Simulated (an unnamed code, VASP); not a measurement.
## Na: VASP beside the unnamed code

Contents of INCAR:

```
PREC = Accurate ; ENCUT = 500
EDIFF = 1E-7 ; ISMEAR = 0
SIGMA = 0.1 ; LREAL = F
LASPH = T ; NELM = 120
ALGO = Normal ; ISIF = 3
LWAVE = F ; LCHARG = F
GGA = PE ; IVDW = 12
IBRION = 2 ; NSW = 100
EDIFFG = -0.002 ; GGA_COMPAT = F
NELMIN = 4
```

Contents of KPOINTS:

```
regular mesh
0
Gamma
  14 14 14
```

POSCAR

```
Na
1.0
   -2.0394962371      2.0394962371      2.0394962371
    2.0394962371     -2.0394962371      2.0394962371
    2.0394962371      2.0394962371     -2.0394962371
Na
1
Direct
    0.0000000000      0.0000000000      0.0000000000
```

Input for the unnamed code:

```yaml
crystal:
  lattice:
    - [-2.0394962371, 2.0394962371, 2.0394962371]
    - [2.0394962371, -2.0394962371, 2.0394962371]
    - [2.0394962371, 2.0394962371, -2.0394962371]
  atoms:
    - { symbol: Na, position: [0.0, 0.0, 0.0] }
basis:
  ecutwfc: 420
kpoints:
  mp_grid: { grid: [14, 14, 14] }
hamiltonian:
  xc: pbe
  dispersion: d3bj
  pseudopotentials: { kind: paw, paw: { folder: soft_1 } }
scf:
  occupations: { method: gaussian, width: 0.1 }
output:
  forces: true
  stress: true
  eigenvalues: true
  write_density: true
  write_potential: true
  elf: true
  volumetric_format: npy
relax:
  adjacent_minimum: "off"
  f_tol: 0.002
  max_steps: 80
  cell: { stress_tol: 0.02 }
```

Alike in both runs: task relaxation of cell and atoms; functional PBE; dispersion D3(BJ); k mesh 14 × 14 × 14; occupations gaussian, width 0.1 eV; no spin polarisation.

|  | VASP | unnamed code |
| --- | --- | --- |
| version | VASP 6.6.1 | unnamed code |
| potentials or method | VASP PAW PBE potentials, release 64 (Na_pv) | scalar-relativistic, plane waves, PAW |
| plane-wave cutoff (eV) | 500 | 420 |
| valence electrons in the cell | 7 | 9 |

The unnamed code gave:

* gap on the k mesh at the Fermi level, each at its own relaxed structure (eV): none
* relaxed volume (Å³/atom): 33.93
* relaxed length of the cell vector where the two differ most in proportion (Å): 3.533

Q: What did VASP give for the same quantities?

A: gap on the k mesh at the Fermi level, each at its own relaxed structure (eV): none; relaxed volume (Å³/atom): 33.89; relaxed length of the cell vector where the two differ most in proportion (Å): 3.531.

A gap of «none» marks a metal or a gap that the smearing closes. VASP's potentials hold 7 valence electrons a cell and the unnamed code's 9, so a difference there can come from the potentials and not from the codes.

How long it took:

|  | VASP | unnamed code |
| --- | --- | --- |
| wall time | not given | 3.2 s |
| run on | 1 core | 2 threads |
| processor | Intel Xeon 8259CL | Intel Xeon Platinum 8259CL (Skylake/Cascade Lake) |
| launch command | `mpirun -np 1 vasp_std > vasp.out` | `dft run input.yaml --threads 2 --pin off --max-ram 5120MiB --backend cpu --events-out ev --progress --plain --runs-dir out` |

Each run was timed once on a host shared with other jobs, which can slow it. The unnamed code's time covers its whole relaxation, of 2 steps. The unnamed code was a development build.
